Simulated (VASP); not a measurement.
# BN (P6_3mc) in VASP: relaxation of cell and atoms with PBE

Aim: the relaxation of cell and atoms of BN with PBE.

All numbers are computed with VASP 6.6.1; they aren't measurements. Logs are shortened: lines on timing, memory, paths and dates and some standing lists are left out, and cuts for length are marked.

### 1 The cell of the first run

Symmetry: P6_3mc, No. 186, hexagonal system. The conventional cell has a = 2.536 Å, b = 2.536 Å, c = 4.199 Å, α = 90.00°, β = 90.00°, γ = 120.00°. B (site symmetry 3m) has 4 N at 1.56 to 1.57 Å within 2.1 Å. Within 2.1 Å of N (site symmetry 3m) lie 4 B at 1.56 to 1.57 Å.

### 2 Relaxation of cell and atoms, PBE

INCAR reads:

```
SYSTEM = BN
PREC = Accurate
ENCUT = 600
EDIFF = 1E-7
ISMEAR = 0
SIGMA = 0.1
LREAL = .FALSE.
LASPH = .TRUE.
NELM = 120
ALGO = Normal
ISIF = 3
LWAVE = .FALSE.
LCHARG = .FALSE.
GGA = PE
IBRION = 2
NSW = 100
EDIFFG = -0.05
GGA_COMPAT = .FALSE.
NELMIN = 4
```

KPOINTS reads:

```
Automatic mesh
0
G
  9 9 6
  0 0 0
```

POSCAR reads:

```
BN
1.0
    2.5360000000      0.0000000000      0.0000000000
   -1.2680000000      2.1962404240      0.0000000000
    0.0000000000      0.0000000000      4.1990000000
B N
2 2
Direct
    0.6666666667      0.3333333333      0.0000000000
    0.3333333333      0.6666666667      0.5000000000
    0.6666666667      0.3333333333      0.3750000000
    0.3333333333      0.6666666667      0.8750000000
```

Potentials or basis: VASP PAW PBE potentials, release 64 (B, N).

Launch:

```console
> cat potpaw_PBE.64/B/POTCAR potpaw_PBE.64/N/POTCAR > POTCAR
> mpirun -np 1 vasp_std > vasp.out
```

OUTCAR:

```text
SYSTEM = BN
   PREC = Accurate
   ENCUT = 600
   EDIFF = 1E-7
   ISMEAR = 0
   LREAL = .FALSE.
   LASPH = .TRUE.
   NELM = 120
   ISIF = 3
   GGA = PE
   IBRION = 2
   NSW = 100
   EDIFFG = -0.05
   NELMIN = 4

 ion  position               nearest neighbor table
   1  0.667  0.333  0.000-   4 1.56   4 1.56   4 1.56   3 1.57
   2  0.333  0.667  0.500-   3 1.56   3 1.56   3 1.56   4 1.57
   3  0.667  0.333  0.375-   2 1.56   2 1.56   2 1.56   1 1.57
   4  0.333  0.667  0.875-   1 1.56   1 1.56   1 1.56   2 1.57

  LATTYP: Found a hexagonal cell.
 ALAT       =     2.5360000000
 C/A-ratio  =     1.6557570978

  Lattice vectors:

 A1 = (   2.5360000000,   0.0000000000,   0.0000000000)
 A2 = (  -1.2680000000,   2.1962404240,   0.0000000000)
 A3 = (   0.0000000000,   0.0000000000,   4.1990000000)

Analysis of symmetry for initial positions (statically):
=====================================================================
 Subroutine PRICEL returns:
 Original cell was already a primitive cell.

 Routine SETGRP: Setting up the symmetry group for a
 hexagonal supercell.

 Subroutine GETGRP returns: Found 12 space group operations
 (whereof  6 operations were pure point group operations)
 out of a pool of 24 trial point group operations.

The static configuration has the point symmetry C_3v.
 The point group associated with its full space group is C_6v.

Analysis of symmetry for dynamics (positions and initial velocities):
=====================================================================
 Subroutine PRICEL returns:
 Original cell was already a primitive cell.

 Routine SETGRP: Setting up the symmetry group for a
 hexagonal supercell.

 Subroutine GETGRP returns: Found 12 space group operations
 (whereof  6 operations were pure point group operations)
 out of a pool of 24 trial point group operations.

The dynamic configuration has the point symmetry C_3v.
 The point group associated with its full space group is C_6v.

 Subroutine INISYM returns: Found 12 space group operations
 (whereof  6 operations are pure point group operations),
 and found     1 'primitive' translations

----------------------------------------------------------------------------------------

                                     Primitive cell

  volume of cell :      23.3870

  direct lattice vectors                    reciprocal lattice vectors
     2.536000000  0.000000000  0.000000000     0.394321767  0.227661778  0.000000000
    -1.268000000  2.196240424  0.000000000     0.000000000  0.455323556  0.000000000
     0.000000000  0.000000000  4.199000000     0.000000000  0.000000000  0.238151941

  length of vectors
     2.536000000  2.536000000  4.199000000     0.455323556  0.455323556  0.238151941

  position of ions in fractional coordinates (direct lattice)
     0.666666667  0.333333333  0.000000000
     0.333333333  0.666666667  0.500000000
     0.666666667  0.333333333  0.375000000
     0.333333333  0.666666667  0.875000000

  ion indices of the primitive-cell ions
   primitive index   ion index
                 1           1
                 2           2
                 3           3
                 4           4

----------------------------------------------------------------------------------------

 KPOINTS: Automatic mesh

Automatic generation of k-mesh.
 Grid dimensions read from file:
 generate k-points for:    9    9    6

 Generating k-lattice:

  Cartesian coordinates                     Fractional coordinates (reciprocal lattice)
     0.043813530  0.025295753  0.000000000     0.111111111  0.000000000  0.000000000
     0.000000000  0.050591506  0.000000000     0.000000000  0.111111111  0.000000000
     0.000000000  0.000000000  0.039691990     0.000000000  0.000000000  0.166666667

  Length of vectors
     0.050591506  0.050591506  0.039691990

  Shift w.r.t. Gamma in fractional coordinates (k-lattice)
     0.000000000  0.000000000  0.000000000

 Subroutine IBZKPT returns following result:
 ===========================================

 Found     48 irreducible k-points:

 Following reciprocal coordinates:
            Coordinates               Weight
  0.000000  0.000000  0.000000      1.000000
  0.111111  0.000000  0.000000      6.000000
  0.222222  0.000000  0.000000      6.000000
  0.333333  0.000000  0.000000      6.000000
  0.444444  0.000000  0.000000      6.000000
  0.111111  0.111111  0.000000      6.000000
[... 16 lines left out ...]
  0.333333  0.222222  0.166667     24.000000
  0.333333  0.333333  0.166667      4.000000
 [... further k-points ...]
   k-points           NKPTS =     48   k-points in BZ     NKDIM =     48   number of bands    NBANDS=     12
   number of dos      NEDOS =    301   number of ions     NIONS =      4
   total plane-waves  NPLWV =  14400
   dimension x,y,z NGX =    20 NGY =   20 NGZ =   36
   dimension x,y,z NGXF=    40 NGYF=   40 NGZF=   72
   ions per type =               2   2
   NGX,Y,Z   is equivalent  to a cutoff of  13.11, 13.11, 14.25 a.u.
   NGXF,Y,Z  is equivalent  to a cutoff of  26.22, 26.22, 28.51 a.u.
 SYSTEM =  BN
   PREC   = accura    normal or accurate (medium, high low for compatibility)
   ISTART =      0    job   : 0-new  1-cont  2-samecut
   ICHARG =      2    charge: 1-file 2-atom 10-const
   ISPIN  =      1    spin polarized calculation?
   LNONCOLLINEAR =      F non collinear calculations
   LSORBIT =      F    spin-orbit coupling
   LASPH  =      T    aspherical Exc in radial PAW
   ENCUT  =  600.0 eV  44.10 Ry    6.64 a.u.   5.07  5.07  8.39*2*pi/ulx,y,z
   NELM   =    120;   NELMIN=  4; NELMDL= -5     # of ELM steps
   EDIFF  = 0.1E-06   stopping-criterion for ELM
   LREAL  =      F    real-space projection
   EDIFFG = -.5E-01   stopping-criterion for IOM
   NSW    =    100    number of steps for IOM
   IBRION =      2    ionic relax: 0-MD 1-quasi-New 2-CG
   NFREE  =      1    steps in history (QN), initial steepest desc. (CG)
   ISIF   =      3    stress and relaxation
   ISYM   =      2    0-nonsym 1-usesym 2-fastsym
   POTIM  = 0.5000    time-step for ionic-motion
   TEBEG  =    0.0;   TEEND  =   0.0 temperature during run
   PSTRESS=    0.0 pullay stress
   NELECT =      16.0000    total number of electrons
   NUPDOWN=      -1.0000    fix difference up-down
   EMIN   =  10.00;   EMAX   =-10.00  energy-range for DOS
   EFERMI =   0.00;   METHOD = LEGACY
   ISMEAR =     0;   SIGMA  =   0.10  broadening in eV -4-tet -1-fermi 0-gaus
   EFERMI_NEDOS =   21; number of points for ismear=-14 and -15
   IALGO  =     38    algorithm
   IMIX   =      4    mixing-type and parameters
     AMIX     =   0.40;   BMIX     =  1.00
     AMIX_MAG =   1.60;   BMIX_MAG =  1.00
  volume/ion in A,a.u.               =       5.85        39.46
  Fermi-wavevector in a.u.,A,eV,Ry     =   1.442524  2.725976 28.312044  2.080877
  Thomas-Fermi vector in A             =   2.561035
   LORBIT       =      0    0 simple, 1 ext, 2 COOP (PROOUT), +10 PAW based schemes
   GGA     = PE    functional components
   LHFCALC =     F    Hartree Fock is set to
   AEXX    =    0.0000 exact exchange contribution
   IVDW    =     0    specifies the selected vdW correction
   LEPSILON=     F    determine dielectric tensor
   LRPA    =     F    only Hartree local field effects (RPA)
 conjugate gradient relaxation of ions
 non-spin polarized calculation
 Gauss-broadening in eV      SIGMA  =   0.10
  energy-cutoff  :      600.00
  volume of cell :       23.39
 maximum number of plane-waves:       801
   NGX = 11   NGY = 11   NGZ = 17

--------------------------------------- Ionic step        1  -------------------------------------------

 number of electron      16.0000003 magnetization

 Free energy of the ion-electron system (eV)
  ---------------------------------------------------
  ext. energy  EPLUGINS =         0.00000000
  ---------------------------------------------------
  free energy    TOTEN  =       -34.82624196 eV

  energy without entropy =      -34.82624196  energy(sigma->0) =      -34.82624196

------------------------ aborting loop because EDIFF is reached ----------------------------------------

  FORCE on cell =-STRESS in cart. coord.  units (eV):
  Direction    XX          YY          ZZ          XY          YZ          ZX
  --------------------------------------------------------------------------------------
  -------------------------------------------------------------------------------------
  Total        1.2256180      1.2256180      1.0496260      0.0000000      0.0000000      0.0000000
  in kB       83.9635338     83.9635338     71.9068333      0.0000000      0.0000000      0.0000000
  external PRESSURE =      79.9446336 kB  Pullay stress =       0.0000000 kB
[... 61 lines left out ...]
  energy  without entropy=      -34.8252771179  energy(sigma->0) =      -34.82527712

--------------------------------------- Ionic step        3  -------------------------------------------

 number of electron      16.0000003 magnetization

 Free energy of the ion-electron system (eV)
  ---------------------------------------------------
  ext. energy  EPLUGINS =         0.00000000
  ---------------------------------------------------
  free energy    TOTEN  =       -34.83828724 eV

  energy without entropy =      -34.83828724  energy(sigma->0) =      -34.83828724

 E-fermi :   7.9482     XC(G=0): -12.7622

 val. band max:        7.4363651000   @ k =   0.0000   0.0000   0.0000
 cond. band min:      12.6274563464   @ k =   0.3333   0.3333   0.0000
 fundamental gap:      5.1910912465
 Fermi energy:         7.9482336178

 k-point     1 :       0.0000    0.0000    0.0000
  band No.  band energies     occupation
      1     -12.8570      2.00000
      2      -8.7515      2.00000
      3      -3.3938      2.00000
      4       5.3313      2.00000
      5       5.3313      2.00000
      6       7.1563      2.00000
      7       7.4364      2.00000
      8       7.4364      2.00000
      9      15.7628      0.00000
     10      15.7628      0.00000
     11      15.9885      0.00000
     12      16.8428      0.00000
[... 331 lines left out ...]
 k-point    24 :       0.3333    0.3333    0.1667
  band No.  band energies     occupation
      1      -7.5798      2.00000
      2      -7.5798      2.00000
      3      -1.5284      2.00000
      4      -0.3318      2.00000
      5      -0.3318      2.00000
      6       1.6621      2.00000
      7       2.8291      2.00000
      8       2.8291      2.00000
      9      13.3563      0.00000
     10      19.2653      0.00000
     11      19.2653      0.00000
     12      20.9361      0.00000

 [... further k-points ...]

------------------------ aborting loop because EDIFF is reached ----------------------------------------

  FORCE on cell =-STRESS in cart. coord.  units (eV):
  Direction    XX          YY          ZZ          XY          YZ          ZX
  --------------------------------------------------------------------------------------
  -------------------------------------------------------------------------------------
  Total        0.0121425      0.0121425     -0.0173487      0.0000000      0.0000000      0.0000000
  in kB        0.8149705      0.8149705     -1.1643953      0.0000000      0.0000000      0.0000000
  external PRESSURE =       0.1551819 kB  Pullay stress =       0.0000000 kB
[... 19 lines left out ...]
  FREE ENERGIE OF THE ION-ELECTRON SYSTEM (eV)
  ---------------------------------------------------
  free  energy   TOTEN  =       -34.8382872438 eV

  energy  without entropy=      -34.8382872438  energy(sigma->0) =      -34.83828724

 reached required accuracy - stopping structural energy minimisation
```

It took 29 s on 1 thread of Intel Xeon 8481C, shared host; peak memory 0.14 GiB.

What came out:

* Free energy: -34.8383 eV
* Relaxed volume: 5.97 Å³/atom
* Relaxed cell: a = 2.554 Å, b = 2.554 Å, c = 4.225 Å, α = 90.00°, β = 90.00°, γ = 120.00°
* Space group after relaxing (to 0.1 Å): P6_3mc (No. 186)
* Energy gained by relaxing: 3.0 meV/atom
* Ionic steps: 3
* Pressure after relaxing: 0.0 GPa
* Largest force after relaxing: 0.025 eV/Å
* Band gap on the k mesh: 5.19 eV (least direct gap 8.22 eV)

Forces in eV/Å, atoms in the order of the input:
```
B    0.000  0.000 -0.025
B    0.000  0.000 -0.025
N    0.000  0.000  0.025
N    0.000  0.000  0.025
```

Stress tensor (GPa, compression positive):
```
 0.08  0.00  0.00
 0.00  0.08  0.00
 0.00  0.00 -0.12
```

Step by step:
| step | energy change (eV) | largest force (eV/Å) | pressure (GPa) | volume (Å³) |
| --- | --- | --- | --- | --- |
| 1 | 0.0000 | 0.0577 | 7.99 | 23.39 |
| 2 | 0.0010 | 0.1019 | -7.70 | 24.39 |
| 3 | -0.0120 | 0.0246 | 0.02 | 23.87 |

Final structure:
```yaml
crystal:
  lattice:
    - [2.55426, 0.00000, 0.00000]
    - [-1.27713, 2.21205, 0.00000]
    - [0.00000, 0.00000, 4.22489]
  atoms:
    - { symbol: B, position: [0.66667, 0.33333, 0.00033] }
    - { symbol: B, position: [0.33333, 0.66667, 0.50033] }
    - { symbol: N, position: [0.66667, 0.33333, 0.37467] }
    - { symbol: N, position: [0.33333, 0.66667, 0.87467] }
```

Caveat: the relaxation stopped at a loose force limit of 0.05 eV/Å, so its end isn't a converged minimum. PBE usually gives volumes a little too large and moduli too small.
